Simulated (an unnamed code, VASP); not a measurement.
# Si2Mo: VASP beside the unnamed code

```
Si Mo
1.0
    -1.60852    1.60852    3.93657
     1.60852   -1.60852    3.93657
     1.60852    1.60852   -3.93657
Si Mo
2 1
Direct
  0.33511 0.33511 0.00000
  0.66489 0.66489 0.00000
  0.00000 0.00000 0.00000
```

Alike in both runs: task single point; functional PBE; k mesh 14 × 14 × 14; occupations gaussian, width 0.05 eV; non-collinear spin, spin-orbit coupling.

```csv
,VASP,unnamed code
version,VASP 6.6.1,unnamed code
potentials or method,"VASP PAW PBE potentials, release 64 (Si, Mo_sv)","plane waves, PAW"
plane-wave cutoff (eV),520,420
valence electrons in the cell,22,22
```

VASP gave:

- pressure (GPa): 0.2

Question: What did the unnamed code give for the same quantities?

Answer: Pressure (GPa): 0.0.

Cost of the runs:

- unnamed code: 16 s of wall time on 4 threads of an Arm Neoverse V2, started by `dft run input.yaml --threads 4 --pin off --max-ram 7168MiB --backend cpu --events-out ev --progress --plain --runs-dir out`.

Each time is that of a single run on a shared host, so it is rough. A run may also have computed things that aren't shown. The unnamed code was a development build.
